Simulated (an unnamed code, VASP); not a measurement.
# One calculation of C3O, two programs

```
C O
1.0
     3.38405   -1.15681   -0.03408
     3.38405    1.15681   -0.03408
    -1.38144    0.00000   11.16701
C O
6 2
Direct
  0.41929 0.41929 0.67213
  0.67357 0.67357 0.13671
  0.97401 0.97401 0.74852
  0.63276 0.63276 0.25085
  0.45504 0.45504 0.82536
  0.59148 0.59148 0.36489
  0.19594 0.19594 0.07276
  0.06886 0.06886 0.42878
```

Change from the starting cell: the structure that the rattled cell fell into.

Alike in both runs: functional PBE; dispersion D3(BJ); k mesh 16 × 16 × 4; occupations gaussian, width 0.1 eV; no spin polarisation.

The unnamed code relaxed the structure, and its values are those at the end. VASP's run is a single point on that final structure, the one shown.

|  | VASP | unnamed code |
| --- | --- | --- |
| version | VASP 6.6.1 | unnamed code |
| potentials or method | VASP PAW PBE potentials, release 64 (C, O) | scalar-relativistic, plane waves, PAW |
| plane-wave cutoff (eV) | 520 | 420 |
| valence electrons in the cell | 36 | 36 |

```csv
,VASP,unnamed code,unnamed code less VASP
gap on the k mesh at the Fermi level (eV),none,none,-
pressure (GPa),0.6,0.0,-0.64
rms of the force components (eV/Å),0.055,0.001,-0.0543
```

A gap of «none» marks a metal or a gap that the smearing closes.

Cost of the runs:

- unnamed code: 11 min of wall time on 1 thread of an Arm Neoverse V2, started by `dft run input.yaml --threads 1 --pin off --max-ram 2560MiB --backend cpu --events-out ev --progress --plain --runs-dir out`.

Each time is that of a single run on a host shared with other jobs, which can slow it. The unnamed code's time covers its whole relaxation, of 13 steps. The unnamed code was a development build. These times show the scale of the cost.
